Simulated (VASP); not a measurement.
# B6C (Im-3m) in VASP: relaxation of cell and atoms with PBE

Aim: the relaxation of cell and atoms of B6C with PBE.

All numbers are computed with VASP 6.6.1; they aren't measurements. Logs are shortened: lines on timing, memory, paths and dates and some standing lists are left out, and cuts for length are marked.

## Step 1: The cell of the first run

Symmetry: Im-3m, No. 229, cubic system. The conventional cell has a = 5.270 Å, b = 5.270 Å, c = 5.270 Å, α = 90.00°, β = 90.00°, γ = 90.00°. B (site symmetry -4m2) has 4 B at 1.86 Å within 2.5 Å. Within 3.9 Å of C (site symmetry m-3m) lie 24 B at 2.95 Å.

The cell was generated, and may not be a known phase.

## Step 2: Relaxation of cell and atoms, PBE

File INCAR:

```
ALGO     = Normal         # electronic algorithm
EDIFF    = 1E-7           # SCF threshold, eV
EDIFFG   = -0.08          # ionic threshold
ENCUT    = 600            # plane-wave cutoff, eV
GGA      = PE             # functional
GGA_COMPAT= F            
IBRION   = 2              # ionic algorithm
ISIF     = 3              # what is computed and relaxed
ISMEAR   = 0              # smearing method
LASPH    = T              # aspherical terms in the spheres
LCHARG   = F              # write CHGCAR
LREAL    = F              # projectors in reciprocal space
LWAVE    = F              # write WAVECAR
NELM     = 120            # most SCF steps
NELMIN   = 4            
NSW      = 36             # ionic steps
PREC     = Accurate       # precision mode
SIGMA    = 0.2            # smearing width, eV
```

File KPOINTS:

```
k-points
0
Gamma
  4 4 4
```

File POSCAR:

```
B6C
1.0
   -2.6348995200      2.6348995200      2.6348995200
    2.6348995200     -2.6348995200      2.6348995200
    2.6348995200      2.6348995200     -2.6348995200
B C
6 1
Direct
    0.5000000000      0.7500000000      0.2500000000
    0.5000000000      0.2500000000      0.7500000000
    0.2500000000      0.5000000000      0.7500000000
    0.7500000000      0.5000000000      0.2500000000
    0.7500000000      0.2500000000      0.5000000000
    0.2500000000      0.7500000000      0.5000000000
    0.0000000000      0.0000000000      0.0000000000
```

Potentials or basis: VASP PAW PBE potentials, release 64 (B, C).

Launch:

```
$ cat potpaw_PBE.64/B/POTCAR potpaw_PBE.64/C/POTCAR > POTCAR
$ mpirun -np 1 vasp_std > vasp.out
```

OUTCAR:

```text
EDIFF = 1E-7
   EDIFFG = -0.08
   ENCUT = 600
   GGA = PE
   IBRION = 2
   ISIF = 3
   ISMEAR = 0
   LASPH = T
   LREAL = F
   NELM = 120
   NELMIN = 4
   NSW = 36
   PREC = Accurate

 ion  position               nearest neighbor table
   1  0.500  0.750  0.250-   4 1.86   5 1.86   6 1.86   3 1.86
   2  0.500  0.250  0.750-   3 1.86   4 1.86   5 1.86   6 1.86
   3  0.250  0.500  0.750-   1 1.86   2 1.86   6 1.86   5 1.86
   4  0.750  0.500  0.250-   1 1.86   5 1.86   6 1.86   2 1.86
   5  0.750  0.250  0.500-   2 1.86   3 1.86   4 1.86   1 1.86
   6  0.250  0.750  0.500-   1 1.86   2 1.86   3 1.86   4 1.86
   7  0.000  0.000  0.000-

  LATTYP: Found a body centered cubic cell.
 ALAT       =     5.2697990400

  Lattice vectors:

 A1 = (  -2.6348995200,   2.6348995200,   2.6348995200)
 A2 = (   2.6348995200,  -2.6348995200,   2.6348995200)
 A3 = (   2.6348995200,   2.6348995200,  -2.6348995200)

Analysis of symmetry for initial positions (statically):
=====================================================================
 Subroutine PRICEL returns:
 Original cell was already a primitive cell.

 Routine SETGRP: Setting up the symmetry group for a
 body centered cubic supercell.

 Subroutine GETGRP returns: Found 48 space group operations
 (whereof 48 operations were pure point group operations)
 out of a pool of 48 trial point group operations.

The static configuration has the point symmetry O_h .

Analysis of symmetry for dynamics (positions and initial velocities):
=====================================================================
 Subroutine PRICEL returns:
 Original cell was already a primitive cell.

 Routine SETGRP: Setting up the symmetry group for a
 body centered cubic supercell.

 Subroutine GETGRP returns: Found 48 space group operations
 (whereof 48 operations were pure point group operations)
 out of a pool of 48 trial point group operations.

The dynamic configuration has the point symmetry O_h .

 Subroutine INISYM returns: Found 48 space group operations
 (whereof 48 operations are pure point group operations),
 and found     1 'primitive' translations

----------------------------------------------------------------------------------------

                                     Primitive cell

  volume of cell :      73.1732

  direct lattice vectors                    reciprocal lattice vectors
    -2.634899520  2.634899520  2.634899520     0.000000000  0.189760557  0.189760557
     2.634899520 -2.634899520  2.634899520     0.189760557  0.000000000  0.189760557
     2.634899520  2.634899520 -2.634899520     0.189760557  0.189760557  0.000000000

  length of vectors
     4.563779841  4.563779841  4.563779841     0.268361953  0.268361953  0.268361953

  position of ions in fractional coordinates (direct lattice)
     0.500000000  0.750000000  0.250000000
     0.500000000  0.250000000  0.750000000
     0.250000000  0.500000000  0.750000000
     0.750000000  0.500000000  0.250000000
     0.750000000  0.250000000  0.500000000
     0.250000000  0.750000000  0.500000000
     0.000000000  0.000000000  0.000000000

  ion indices of the primitive-cell ions
   primitive index   ion index
                 1           1
                 2           2
                 3           3
                 4           4
                 5           5
                 6           6
                 7           7

----------------------------------------------------------------------------------------

 KPOINTS: k-points

Automatic generation of k-mesh.
 Grid dimensions read from file:
 generate k-points for:    4    4    4

 Generating k-lattice:

  Cartesian coordinates                     Fractional coordinates (reciprocal lattice)
     0.000000000  0.047440139  0.047440139     0.250000000  0.000000000  0.000000000
     0.047440139  0.000000000  0.047440139     0.000000000  0.250000000  0.000000000
     0.047440139  0.047440139  0.000000000     0.000000000  0.000000000  0.250000000

  Length of vectors
     0.067090488  0.067090488  0.067090488

  Shift w.r.t. Gamma in fractional coordinates (k-lattice)
     0.000000000  0.000000000  0.000000000

 Subroutine IBZKPT returns following result:
 ===========================================

 Found      8 irreducible k-points:

 Following reciprocal coordinates:
            Coordinates               Weight
  0.000000  0.000000  0.000000      1.000000
  0.250000  0.000000  0.000000     12.000000
  0.500000  0.000000  0.000000      6.000000
  0.250000  0.250000  0.000000     24.000000
  0.250000  0.250000  0.250000      2.000000
 -0.250000  0.250000  0.250000      6.000000
  0.500000  0.500000  0.250000     12.000000
  0.500000  0.500000  0.500000      1.000000
   k-points           NKPTS =      8   k-points in BZ     NKDIM =      8   number of bands    NBANDS=     15
   number of dos      NEDOS =    301   number of ions     NIONS =      7
   total plane-waves  NPLWV =  46656
   dimension x,y,z NGX =    36 NGY =   36 NGZ =   36
   dimension x,y,z NGXF=    72 NGYF=   72 NGZF=   72
   ions per type =               6   1
   NGX,Y,Z   is equivalent  to a cutoff of  13.11, 13.11, 13.11 a.u.
   NGXF,Y,Z  is equivalent  to a cutoff of  26.23, 26.23, 26.23 a.u.
 SYSTEM =  unknown system
   PREC   = accura    normal or accurate (medium, high low for compatibility)
   ISTART =      0    job   : 0-new  1-cont  2-samecut
   ICHARG =      2    charge: 1-file 2-atom 10-const
   ISPIN  =      1    spin polarized calculation?
   LNONCOLLINEAR =      F non collinear calculations
   LSORBIT =      F    spin-orbit coupling
   LASPH  =      T    aspherical Exc in radial PAW
   ENCUT  =  600.0 eV  44.10 Ry    6.64 a.u.   9.12  9.12  9.12*2*pi/ulx,y,z
   NELM   =    120;   NELMIN=  4; NELMDL= -5     # of ELM steps
   EDIFF  = 0.1E-06   stopping-criterion for ELM
   LREAL  =      F    real-space projection
   EDIFFG = -.8E-01   stopping-criterion for IOM
   NSW    =     36    number of steps for IOM
   IBRION =      2    ionic relax: 0-MD 1-quasi-New 2-CG
   NFREE  =      1    steps in history (QN), initial steepest desc. (CG)
   ISIF   =      3    stress and relaxation
   ISYM   =      2    0-nonsym 1-usesym 2-fastsym
   POTIM  = 0.5000    time-step for ionic-motion
   TEBEG  =    0.0;   TEEND  =   0.0 temperature during run
   PSTRESS=    0.0 pullay stress
   NELECT =      22.0000    total number of electrons
   NUPDOWN=      -1.0000    fix difference up-down
   EMIN   =  10.00;   EMAX   =-10.00  energy-range for DOS
   EFERMI =   0.00;   METHOD = LEGACY
   ISMEAR =     0;   SIGMA  =   0.20  broadening in eV -4-tet -1-fermi 0-gaus
   EFERMI_NEDOS =   21; number of points for ismear=-14 and -15
   IALGO  =     38    algorithm
   IMIX   =      4    mixing-type and parameters
     AMIX     =   0.40;   BMIX     =  1.00
     AMIX_MAG =   1.60;   BMIX_MAG =  1.00
  volume/ion in A,a.u.               =      10.45        70.54
  Fermi-wavevector in a.u.,A,eV,Ry     =   1.096726  2.072513 16.365210  1.202809
  Thomas-Fermi vector in A             =   2.233074
   LORBIT       =      0    0 simple, 1 ext, 2 COOP (PROOUT), +10 PAW based schemes
   GGA     = PE    functional components
   LHFCALC =     F    Hartree Fock is set to
   AEXX    =    0.0000 exact exchange contribution
   IVDW    =     0    specifies the selected vdW correction
   LEPSILON=     F    determine dielectric tensor
   LRPA    =     F    only Hartree local field effects (RPA)
 conjugate gradient relaxation of ions
 non-spin polarized calculation
 Gauss-broadening in eV      SIGMA  =   0.20
  energy-cutoff  :      600.00
  volume of cell :       73.17
 maximum number of plane-waves:      2491
   NGX = 19   NGY = 19   NGZ = 19

--------------------------------------- Ionic step        1  -------------------------------------------

 number of electron      22.0000001 magnetization

 Free energy of the ion-electron system (eV)
  ---------------------------------------------------
  ext. energy  EPLUGINS =         0.00000000
  ---------------------------------------------------
  free energy    TOTEN  =       -35.72238173 eV

  energy without entropy =      -35.58649805  energy(sigma->0) =      -35.65443989

------------------------ aborting loop because EDIFF is reached ----------------------------------------

  FORCE on cell =-STRESS in cart. coord.  units (eV):
  Direction    XX          YY          ZZ          XY          YZ          ZX
  --------------------------------------------------------------------------------------
  -------------------------------------------------------------------------------------
  Total       -9.6367760     -9.6367760     -9.6367760     -0.0000000     -0.0000000     -0.0000000
  in kB     -211.0037521   -211.0037521   -211.0037521     -0.0000000     -0.0000000     -0.0000000
  external PRESSURE =    -211.0037521 kB  Pullay stress =       0.0000000 kB

 VOLUME and BASIS-vectors are now :
 -----------------------------------------------------------------------------
  energy-cutoff  :      600.00
  volume of cell :       73.17
      direct lattice vectors                 reciprocal lattice vectors
    -2.634899520  2.634899520  2.634899520     0.000000000  0.189760557  0.189760557
     2.634899520 -2.634899520  2.634899520     0.189760557  0.000000000  0.189760557
     2.634899520  2.634899520 -2.634899520     0.189760557  0.189760557  0.000000000
[... 42 lines left out ...]
 POSITION                                       TOTAL-FORCE (eV/Angst)
 -----------------------------------------------------------------------------------
      1.22995      0.00000      2.45990         0.000000      0.000000      0.000000
      1.22995      2.45990      0.00000        -0.000000     -0.000000     -0.000000
      2.45990      1.22995      0.00000        -0.000000     -0.000000     -0.000000
      0.00000      1.22995      2.45990         0.000000     -0.000000     -0.000000
      0.00000      2.45990      1.22995        -0.000000      0.000000      0.000000
      2.45990      0.00000      1.22995         0.000000     -0.000000      0.000000
      0.00000      0.00000      4.91981        -0.000000     -0.000000      0.000000
 -----------------------------------------------------------------------------------
    total drift:                                0.000000      0.000000     -0.000000

  FREE ENERGIE OF THE ION-ELECTRON SYSTEM (eV)
  ---------------------------------------------------
  free  energy   TOTEN  =       -36.6851528811 eV

  energy  without entropy=      -36.5698992321  energy(sigma->0) =      -36.62752606

--------------------------------------- Ionic step        3  -------------------------------------------

 number of electron      22.0000000 magnetization

 Free energy of the ion-electron system (eV)
  ---------------------------------------------------
  ext. energy  EPLUGINS =         0.00000000
  ---------------------------------------------------
  free energy    TOTEN  =       -36.69244088 eV

  energy without entropy =      -36.57595537  energy(sigma->0) =      -36.63419813

 E-fermi :   4.2459     XC(G=0): -11.1655

 val. band max:        4.2013609801   @ k =   0.2500   0.0000   0.0000
 cond. band min:       4.2741848354   @ k =   0.5000   0.5000   0.2500
 fundamental gap:      0.0728238553
 Fermi energy:         4.2459145275

 k-point     1 :       0.0000    0.0000    0.0000
  band No.  band energies     occupation
      1      -9.6314      2.00000
      2      -3.1544      2.00000
      3      -2.7042      2.00000
      4      -2.7042      2.00000
      5      -0.1620      2.00000
      6      -0.1620      2.00000
      7      -0.1620      2.00000
      8       1.5702      2.00000
      9       1.5702      2.00000
     10       1.5702      2.00000
     11       1.8306      2.00000
     12       1.8306      2.00000
     13       1.8306      2.00000
     14       5.6888      0.00000
     15       5.6888      0.00000
[... 146 lines left out ...]
 POSITION                                       TOTAL-FORCE (eV/Angst)
 -----------------------------------------------------------------------------------
      1.23614     -0.00000      2.47229        -0.000000     -0.000000     -0.000000
      1.23614      2.47229      0.00000        -0.000000      0.000000      0.000000
      2.47229      1.23614      0.00000        -0.000000      0.000000      0.000000
      0.00000      1.23614      2.47229         0.000000      0.000000      0.000000
      0.00000      2.47229      1.23614         0.000000     -0.000000     -0.000000
      2.47229     -0.00000      1.23614        -0.000000      0.000000     -0.000000
      0.00000      0.00000     -0.00000        -0.000000      0.000000     -0.000000
 -----------------------------------------------------------------------------------
    total drift:                               -0.000000      0.000000      0.000000

  FREE ENERGIE OF THE ION-ELECTRON SYSTEM (eV)
  ---------------------------------------------------
  free  energy   TOTEN  =       -36.6924408816 eV

  energy  without entropy=      -36.5759553748  energy(sigma->0) =      -36.63419813

 reached required accuracy - stopping structural energy minimisation
```

Run time: 38 s. Hardware: 1 thread of Intel Xeon (Emerald Rapids), shared host; peak memory 0.2 GiB.

What came out:

```
Free energy                           : -36.6924 eV
Relaxed volume                        : 8.63 Å³/atom
Relaxed cell                          : a = 4.282 Å, b = 4.282 Å, c = 4.282 Å, α = 109.47°, β = 109.47°, γ = 109.47°
Space group after relaxing (to 0.1 Å) : Im-3m (No. 229)
Energy gained by relaxing             : 138.6 meV/atom
Ionic steps                           : 3
Pressure after relaxing               : 0.1 GPa
Band gap on the k mesh                : zero (bands 11 and 12 overlap by 3.17 eV)
```

The path:
| step | energy change (eV) | largest force (eV/Å) | pressure (GPa) | volume (Å³) |
| --- | --- | --- | --- | --- |
| 1 | 0.0000 | 0.0000 | -21.10 | 73.17 |
| 2 | -0.9628 | 0.0000 | 2.53 | 59.54 |
| 3 | -0.9701 | 0.0000 | 0.09 | 60.44 |

Final structure:
```
B C
1.0
    -2.47229    2.47229    2.47229
     2.47229   -2.47229    2.47229
     2.47229    2.47229   -2.47229
B C
6 1
Cartesian
  1.2361 0.0000 2.4723
  1.2361 2.4723 0.0000
  2.4723 1.2361 0.0000
  0.0000 1.2361 2.4723
  0.0000 2.4723 1.2361
  2.4723 0.0000 1.2361
  0.0000 0.0000 0.0000
```

Caveat: the k points lie up to 0.45 Å⁻¹ apart in the final cell, too coarse for converged energies and pressures of a metal; the volume moved by over 15 % at a fixed basis, so the end points are rough; the highest band is partly filled, so the run has too few bands.

The gap in the log of VASP goes by the Fermi energy; the results here count the filled bands.